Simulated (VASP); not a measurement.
La2O3, 5 atoms in the cell. The structure is hexagonal, space group P-62m (No. 189). The conventional cell has a = 6.267 Å, b = 6.267 Å, c = 3.300 Å, α = 90.00°, β = 90.00°, γ = 120.00°. Within 3.3 Å of La (site symmetry -6) lie 6 O at 2.45 Å and 2 La at 3.30 Å. O (site symmetry m2m) has 4 La at 2.45 Å and 6 O at 3.13 to 3.30 Å within 3.3 Å. 

| Item | Value |
| --- | --- |
| Program | VASP 6.6.1 |
| Task | relaxation of cell and atoms |
| Functional | PBEsol |
| Potentials or basis | VASP PAW PBE potentials, release 64 (La, O) |
| Cutoff | 600 eV |
| k mesh | 3 × 3 × 6 |
| Occupations | gaussian, width 0.01 eV |
| Spin | no spin polarisation |
| Target pressure | 2 GPa |
| Dipole correction | no |
| Further INCAR settings | ALGO = Normal; EDIFF = 1e-06; IBRION = 2; EDIFFG = -0.02; NSW = 80; ISIF = 3 |

Potentials or basis: VASP PAW PBE potentials, release 64 (La, O).

Command:

```bash
$ cat potpaw_PBE.64/La/POTCAR potpaw_PBE.64/O/POTCAR > POTCAR
$ mpirun -np 1 vasp_std > vasp.out
```

Hardware: 1 thread of Intel(R) Xeon(R) 6975P-C (Granite Rapids), with other jobs on the host.

Q: How long does it take, and how much memory?

A: Run time: 3.5 min on 1 thread of Intel(R) Xeon(R) 6975P-C (Granite Rapids), on a shared host, peak memory 0.3 GiB. Counts: scf iterations 101, k points 12, ion steps 12.
